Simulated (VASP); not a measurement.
# Nd2Y2Cl (I4/mmm) in VASP: single point with PBE

Aim: the single point of Nd2Y2Cl with PBE.

Program: VASP 6.6.1. These are calculated values, not measurements. Logs are shortened: lines on timing, memory, paths and dates and some standing lists are left out, and cuts for length are marked.

**1. The cell of the first run**

The structure is tetragonal, space group I4/mmm (No. 139). Conventional cell: a = 5.325 Å, b = 5.325 Å, c = 13.505 Å, α = 90.00°, β = 90.00°, γ = 90.00°. Within 3.5 Å of Nd (site symmetry mmm) lie 2 Cl at 2.66 Å and 2 Y at 3.38 Å. Within 4.4 Å of Y (site symmetry -4m2) lie 2 Nd at 3.38 Å and 4 Y at 3.77 Å and 4 Cl at 4.30 Å. Within 3.5 Å of Cl (site symmetry 4/mmm) lie 4 Nd at 2.66 Å.

The cell was generated, and may not be a known phase.

**2. Single point, PBE**

Contents of INCAR:

```
SYSTEM = Nd2Y2Cl
  ALGO = Normal
  EDIFF = 1E-6
  ENCUT = 500
  GGA = PE
  GGA_COMPAT = .False.
  ISIF = 2
  ISMEAR = 0
  LASPH = .True.
  LCHARG = .False.
  LMAXMIX = 6
  LREAL = .False.
  LWAVE = .False.
  NBANDS = 34
  NELM = 200
  PREC = Accurate
  SIGMA = 0.2
```

Contents of KPOINTS:

```
k-points
0
Gamma
  4 4 4
  0 0 0
```

Contents of POSCAR:

```
Nd2Y2Cl
1.0
   -2.6623694848      2.6623694848      6.7523894105
    2.6623694848     -2.6623694848      6.7523894105
    2.6623694848      2.6623694848     -6.7523894105
Nd Y Cl
2 2 1
Direct
    0.5000000000      0.0000000000      0.5000000000
    0.0000000000      0.5000000000      0.5000000000
    0.7500000000      0.2500000000      0.5000000000
    0.2500000000      0.7500000000      0.5000000000
    0.0000000000      0.0000000000      0.0000000000
```

Potentials or basis: VASP PAW PBE potentials, release 64 (Nd_3, Y_sv, Cl), 4f in core.

Run with:

```bash
> cat potpaw_PBE.64/Nd_3/POTCAR potpaw_PBE.64/Y_sv/POTCAR potpaw_PBE.64/Cl/POTCAR > POTCAR
> mpirun -np 1 vasp_std > vasp.out
```

OUTCAR:

```text
SYSTEM = Nd2Y2Cl
   EDIFF = 1E-6
   ENCUT = 500
   GGA = PE
   ISIF = 2
   ISMEAR = 0
   LASPH = .True.
   LREAL = .False.
   NELM = 200
   PREC = Accurate

 ion  position               nearest neighbor table
   1  0.500  0.000  0.500-   5 2.66   5 2.66   3 3.38   4 3.38   2 3.77   2 3.77   2 3.77   2 3.77

   2  0.000  0.500  0.500-   5 2.66   5 2.66   3 3.38   4 3.38   1 3.77   1 3.77   1 3.77   1 3.77

   3  0.750  0.250  0.500-   1 3.38   2 3.38   4 3.77   4 3.77   4 3.77   4 3.77
   4  0.250  0.750  0.500-   1 3.38   2 3.38   3 3.77   3 3.77   3 3.77   3 3.77
   5  0.000  0.000  0.000-   1 2.66   2 2.66   2 2.66   1 2.66

  LATTYP: Found a body centered tetragonal cell.
 ALAT       =     5.3247389696
 C/A-ratio  =     2.5362330244

  Lattice vectors:

 A1 = (  -2.6623694848,   2.6623694848,   6.7523894105)
 A2 = (   2.6623694848,  -2.6623694848,   6.7523894105)
 A3 = (   2.6623694848,   2.6623694848,  -6.7523894105)

Analysis of symmetry for initial positions (statically):
=====================================================================
 Subroutine PRICEL returns:
 Original cell was already a primitive cell.

 Routine SETGRP: Setting up the symmetry group for a
 body centered tetragonal supercell.

 Subroutine GETGRP returns: Found 16 space group operations
 (whereof 16 operations were pure point group operations)
 out of a pool of 16 trial point group operations.

The static configuration has the point symmetry D_4h.

Analysis of symmetry for dynamics (positions and initial velocities):
=====================================================================
 Subroutine PRICEL returns:
 Original cell was already a primitive cell.

 Routine SETGRP: Setting up the symmetry group for a
 body centered tetragonal supercell.

 Subroutine GETGRP returns: Found 16 space group operations
 (whereof 16 operations were pure point group operations)
 out of a pool of 16 trial point group operations.

The dynamic configuration has the point symmetry D_4h.

 Subroutine INISYM returns: Found 16 space group operations
 (whereof 16 operations are pure point group operations),
 and found     1 'primitive' translations

----------------------------------------------------------------------------------------

                                     Primitive cell
[... 83 lines left out ...]
   ENCUT  =  500.0 eV  36.75 Ry    6.06 a.u.  14.10 14.10 14.10*2*pi/ulx,y,z
   NELM   =    200;   NELMIN=  2; NELMDL= -5     # of ELM steps
   EDIFF  = 0.1E-05   stopping-criterion for ELM
   LREAL  =      F    real-space projection
   EDIFFG = 0.1E-04   stopping-criterion for IOM
   NSW    =      0    number of steps for IOM
   IBRION =     -1    ionic relax: 0-MD 1-quasi-New 2-CG
   NFREE  =      0    steps in history (QN), initial steepest desc. (CG)
   ISIF   =      2    stress and relaxation
   ISYM   =      2    0-nonsym 1-usesym 2-fastsym
   POTIM  = 0.5000    time-step for ionic-motion
   TEBEG  =    0.0;   TEEND  =   0.0 temperature during run
   PSTRESS=    0.0 pullay stress
   NELECT =      51.0000    total number of electrons
   NUPDOWN=      -1.0000    fix difference up-down
   EMIN   =  10.00;   EMAX   =-10.00  energy-range for DOS
   EFERMI =   0.00;   METHOD = LEGACY
   ISMEAR =     0;   SIGMA  =   0.20  broadening in eV -4-tet -1-fermi 0-gaus
   EFERMI_NEDOS =   21; number of points for ismear=-14 and -15
   IALGO  =     38    algorithm
   IMIX   =      4    mixing-type and parameters
     AMIX     =   0.40;   BMIX     =  1.00
     AMIX_MAG =   1.60;   BMIX_MAG =  1.00
  volume/ion in A,a.u.               =      38.29       258.39
  Fermi-wavevector in a.u.,A,eV,Ry     =   1.053368  1.990577 15.096813  1.109584
  Thomas-Fermi vector in A             =   2.188487
   LORBIT       =      0    0 simple, 1 ext, 2 COOP (PROOUT), +10 PAW based schemes
   GGA     = PE    functional components
   LHFCALC =     F    Hartree Fock is set to
   AEXX    =    0.0000 exact exchange contribution
   IVDW    =     0    specifies the selected vdW correction
   LEPSILON=     F    determine dielectric tensor
   LRPA    =     F    only Hartree local field effects (RPA)
 non-spin polarized calculation
 Gauss-broadening in eV      SIGMA  =   0.20
  energy-cutoff  :      500.00
  volume of cell :      191.45
 maximum number of plane-waves:      4873
   NGX = 29   NGY = 29   NGZ = 29

 number of electron      51.0000000 magnetization

 Free energy of the ion-electron system (eV)
  ---------------------------------------------------
  ext. energy  EPLUGINS =         0.00000000
  ---------------------------------------------------
  free energy    TOTEN  =       -22.98595247 eV

  energy without entropy =      -22.80181914  energy(sigma->0) =      -22.89388580

 E-fermi :   2.5474     XC(G=0):  -8.6425

 val. band max:        2.5298309770   @ k =   0.5000  -0.0000   0.0000
 cond. band min:       2.5533673589   @ k =   0.5000   0.5000   0.2500
 fundamental gap:      0.0235363819
 Fermi energy:         2.5473805527

 k-point     1 :       0.0000    0.0000    0.0000
  band No.  band energies     occupation
      1     -41.0006      2.00000
      2     -40.9790      2.00000
      3     -35.7571      2.00000
      4     -35.6884      2.00000
      5     -21.0296      2.00000
      6     -21.0296      2.00000
[... 470 lines left out ...]
     33       4.9404      0.00000
     34       5.0579      0.00000

------------------------ aborting loop because EDIFF is reached ----------------------------------------

  FORCE on cell =-STRESS in cart. coord.  units (eV):
  Direction    XX          YY          ZZ          XY          YZ          ZX
  --------------------------------------------------------------------------------------
  -------------------------------------------------------------------------------------
  Total       -0.0714777     -0.0714777      0.2911699      0.0000000      0.0000000     -0.0000000
  in kB       -0.5981736     -0.5981736      2.4367047      0.0000000      0.0000000     -0.0000000
  external PRESSURE =       0.4134525 kB  Pullay stress =       0.0000000 kB

 VOLUME and BASIS-vectors are now :
 -----------------------------------------------------------------------------
  energy-cutoff  :      500.00
  volume of cell :      191.45
      direct lattice vectors                 reciprocal lattice vectors
    -2.662369485  2.662369485  6.752389411     0.000000000  0.187802633  0.074047862
     2.662369485 -2.662369485  6.752389411     0.187802633  0.000000000  0.074047862
     2.662369485  2.662369485 -6.752389411     0.187802633  0.187802633  0.000000000

 POSITION                                       TOTAL-FORCE (eV/Angst)
 -----------------------------------------------------------------------------------
      0.00000      2.66237      0.00000         0.000000     -0.000000     -0.000000
      2.66237      0.00000      0.00000         0.000000     -0.000000     -0.000000
      0.00000      2.66237      3.37619        -0.000000      0.000000     -0.000000
      2.66237      0.00000      3.37619         0.000000      0.000000      0.000000
      0.00000      0.00000      0.00000         0.000000     -0.000000     -0.000000
 -----------------------------------------------------------------------------------
    total drift:                               -0.000000     -0.000000      0.000000

  FREE ENERGIE OF THE ION-ELECTRON SYSTEM (eV)
  ---------------------------------------------------
  free  energy   TOTEN  =       -22.9859524666 eV

  energy  without entropy=      -22.8018191377  energy(sigma->0) =      -22.89388580
```

OSZICAR:

```text
N       E                     dE             d eps       ncg     rms          rms(c)
DAV:   1     0.369659598845E+03    0.36966E+03   -0.22985E+04   884   0.130E+03
DAV:   2     0.869341215614E+01   -0.36097E+03   -0.35117E+03  1012   0.341E+02
DAV:   3    -0.221490150112E+02   -0.30842E+02   -0.30078E+02  1346   0.702E+01
DAV:   4    -0.253978690866E+02   -0.32489E+01   -0.32218E+01  1430   0.207E+01
DAV:   5    -0.254904271758E+02   -0.92558E-01   -0.92432E-01  1286   0.338E+00    0.170E+01
DAV:   6    -0.237053729885E+02    0.17851E+01   -0.25736E+01  1174   0.998E+00    0.195E+01
DAV:   7    -0.230197280057E+02    0.68564E+00   -0.45409E+00  1266   0.435E+00    0.128E+01
DAV:   8    -0.230284402658E+02   -0.87123E-02   -0.80983E-01  1078   0.458E+00    0.149E+00
DAV:   9    -0.229854148843E+02    0.43025E-01   -0.29253E-01  1252   0.161E+00    0.485E-01
DAV:  10    -0.229856337417E+02   -0.21886E-03   -0.14248E-02  1168   0.483E-01    0.307E-01
DAV:  11    -0.229859403316E+02   -0.30659E-03   -0.12594E-03  1196   0.177E-01    0.861E-02
DAV:  12    -0.229859526370E+02   -0.12305E-04   -0.27490E-04  1408   0.770E-02    0.249E-02
DAV:  13    -0.229859533298E+02   -0.69281E-06   -0.23052E-05  1224   0.195E-02    0.122E-02
DAV:  14    -0.229859524666E+02    0.86321E-06   -0.45962E-06  1016   0.561E-03
   1 F= -.22985952E+02 E0= -.22893886E+02  d E =-.184133E+00
```

stdout:

```text
POSCAR found type information on POSCAR NdY Cl
 POSCAR found :  3 types and       5 ions
 scaLAPACK will be used
 LDA part: xc-table for (Slater+PW92), standard interpolation
 POSCAR, INCAR and KPOINTS ok, starting setup
 FFT: planning ... GRIDC
 FFT: planning ... GRID_SOFT
 FFT: planning ... GRID
 WAVECAR not read
 entering main loop
```

Wall time 3.8 min (1 thread of Intel Xeon 6975P-C (Granite Rapids), shared host); peak memory 0.47 GiB.

Results:

```yaml
Free_energy: -22.9860 eV
Pressure: 0.0 GPa
Band_gap_on_the_k_mesh: zero (an odd number of electrons rules out a gap without spin polarisation)
```

Caveat: spin-orbit coupling is left out, which moves the levels of the heavy elements; the 4f electrons are frozen in the core, so they carry no moment and show no levels; the run has no spin polarisation.

The gap in the log of VASP goes by the Fermi energy; the results here count the filled bands.